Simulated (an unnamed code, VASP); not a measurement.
**One calculation of Ga3Sb, two programs**

Contents of INCAR:

```
ALGO = Normal ; EDIFF = 1E-7
EDIFFG = -0.04 ; ENCUT = 500
GGA = PE ; GGA_COMPAT = False
IBRION = 2 ; ISIF = 3
ISMEAR = 0 ; LASPH = True
LCHARG = False ; LREAL = False
LWAVE = False ; NELM = 120
NELMIN = 4 ; NSW = 90
PREC = Accurate ; SIGMA = 0.1
```

Contents of KPOINTS:

```
k-points
0
Gamma
  6 6 4
```

POSCAR

```
Ga3Sb
1.0
    5.0686151900      0.0000000000      0.0000000000
   -2.5343076000      4.3895495200      0.0000000000
    0.0000000000      0.0000000000      4.6256842400
Ga Sb
3 1
Direct
    0.5000000000      0.0000000000      0.2447805100
    0.0000000000      0.5000000000      0.2447805100
    0.5000000000      0.5000000000      0.2447805100
    0.0000000000      0.0000000000      0.1404091500
```

Input for the unnamed code:

```yaml
crystal:
  lattice:
    - [5.06861519, 0.0, 0.0]
    - [-2.5343076, 4.38954952, 0.0]
    - [0.0, 0.0, 4.62568424]
  atoms:
    - { symbol: Ga, position: [0.5, 0.0, 0.24478051] }
    - { symbol: Ga, position: [0.0, 0.5, 0.24478051] }
    - { symbol: Ga, position: [0.5, 0.5, 0.24478051] }
    - { symbol: Sb, position: [0.0, 0.0, 0.14040915] }
basis:
  ecutwfc: 420
kpoints:
  mp_grid: { grid: [6, 6, 4] }
hamiltonian:
  xc: pbe
scf:
  occupations: { method: gaussian, width: 0.1 }
  lower_state_search: "off"
output:
  forces: true
  stress: true
  eigenvalues: true
relax:
  adjacent_minimum: "off"
  f_tol: 0.04
  max_steps: 70
  cell: { stress_tol: 0.4 }
```

Alike in both runs: task relaxation of cell and atoms; functional PBE; k mesh 6 × 6 × 4; occupations gaussian, width 0.1 eV; no spin polarisation.

|  | VASP | unnamed code |
| --- | --- | --- |
| version | VASP 6.6.1 | unnamed code |
| potentials or method | VASP PAW PBE potentials, release 64 (Ga_d, Sb_d_GW) | scalar-relativistic, plane waves, PAW |
| plane-wave cutoff (eV) | 500 | 420 |
| valence electrons in the cell | 54 | 54 |

The unnamed code gave:

```
gap on the k mesh at the Fermi level, each at its own relaxed structure (eV)  : none
relaxed volume (Å³/atom)                                                      : 22.42
relaxed length of the cell vector where the two differ most in proportion (Å) : 3.360
```

Task: Estimate VASP's values.

Result: gap on the k mesh at the Fermi level, each at its own relaxed structure (eV): none; relaxed volume (Å³/atom): 22.33; relaxed length of the cell vector where the two differ most in proportion (Å): 3.263.

A gap of «none» marks a metal or a gap that the smearing closes.

Neither program's run includes spin-orbit coupling.

Time and hardware:

|  | unnamed code | VASP |
| --- | --- | --- |
| wall time | 106 s | not given |
| run on | 1 thread | 1 core |
| processor | Arm Neoverse V1 | Intel Xeon 6975P-C (Granite Rapids) |
| launch command | `dft run input.yaml --threads 1 --pin off --max-ram 2560MiB --backend cpu --events-out ev --progress --plain --runs-dir out` | `mpirun -np 1 vasp_std > vasp.out` |

Each time is that of a single run on a host shared with other jobs, which can slow it. The unnamed code's time covers its whole relaxation, of 12 steps. The unnamed code was a development build. These times show the scale of the cost.
